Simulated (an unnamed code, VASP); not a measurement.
## Two plane-wave programs on HfB

```
CELL_PARAMETERS angstrom
3.41801 0.00000 0.00000
0.00000 3.41801 0.00000
0.00000 0.00000 24.66759
ATOMIC_POSITIONS crystal
Hf 0.00000 0.00000 0.30587
Hf 0.50000 0.50000 0.40166
Hf 0.00000 0.00000 0.50000
Hf 0.50000 0.50000 0.59834
Hf 0.00000 0.00000 0.69413
B 0.50000 0.50000 0.30434
B 0.00000 0.00000 0.40306
B 0.50000 0.50000 0.50000
B 0.00000 0.00000 0.59694
B 0.50000 0.50000 0.69566
```

Alike in both runs: task single point; functional PBE; k mesh 10 × 10 × 1; occupations gaussian, width 0.1 eV; no spin polarisation.

|  | VASP | unnamed code |
| --- | --- | --- |
| version | VASP 6.6.1 | unnamed code |
| potentials or method | VASP PAW PBE potentials, release 64 (Hf_pv, B), cutoff 420 eV | scalar-relativistic, plane waves, PAW |
| valence electrons in the cell | 65 | 145 |

VASP gave:

```
gap on the k mesh at the Fermi level (eV)  : none
rms of the force components (eV/Å)         : 0.008
work function, face that differs most (eV) : 4.41
```

Q: Which values does the unnamed code return?

A: gap on the k mesh at the Fermi level (eV): none; rms of the force components (eV/Å): 0.001; work function, face that differs most (eV): 4.41.

A gap of «none» marks a metal or a gap that the smearing closes. The functional is the same, so the differences come from potentials, cutoffs and numerics. VASP's potentials hold 65 valence electrons a cell and the unnamed code's 145, so a difference there can come from the potentials and not from the codes.

Spin-orbit coupling is off throughout.

Run times:

- unnamed code: 122 s of wall time on 2 threads of an Arm Neoverse V1, started by `dft run input.yaml --threads 2 --pin off --max-ram 5632MiB --backend cpu --events-out ev --progress --plain --runs-dir out`.

Each time is that of a single run on a host shared with other jobs, which can slow it. A run may also have computed things that aren't shown. The unnamed code was a development build. These times show the scale of the cost.
